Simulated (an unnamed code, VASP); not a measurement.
HfS2 in VASP and in the unnamed code

```
CELL_PARAMETERS angstrom
3.72196 0.00000 0.00000
-1.86098 3.16011 0.00000
0.00000 0.00000 30.43027
ATOMIC_POSITIONS crystal
Hf 0.00000 0.00000 0.29576
S 0.33465 0.66930 0.34227
S 0.66535 0.33070 0.24925
```

Change from the starting cell: uniaxial_x strain +2.0%.

Alike in both runs: task single point; functional HSE06; k mesh 6 × 6 × 1; no spin polarisation.

```csv
,VASP,unnamed code
version,VASP 6.6.1,unnamed code
potentials or method,"VASP PAW PBE potentials, release 64 (Hf_pv, S)","plane waves, PAW"
plane-wave cutoff (eV),400,420
occupations,"gaussian, width 0.01 eV",fixed
valence electrons in the cell,22,38
```

VASP gave:

- gap on the k mesh at the Fermi level (eV): 2.23
- rms of the force components (eV/Å): 0.059

Q: What did the unnamed code give for the same quantities?

A: gap on the k mesh at the Fermi level (eV): 2.26; rms of the force components (eV/Å): 0.006.

Atom by atom the forces differ by 0.065 eV/Å (rms over components). VASP's potentials hold 22 valence electrons a cell and the unnamed code's 38, so a difference there can come from the potentials and not from the codes. The unnamed code's warnings: stress exchange threshold loose, stress scf threshold loose.

Spin-orbit coupling is off throughout.

Cost of the runs:

- unnamed code: 29 s of wall time on 1 NVIDIA H100 GPU, with 2 threads of an AMD EPYC 7R13 (Zen 3).

Each run was timed once on a shared host, so it is rough. A run may also have computed things that aren't shown. The unnamed code was a development build. These times show the scale of the cost.
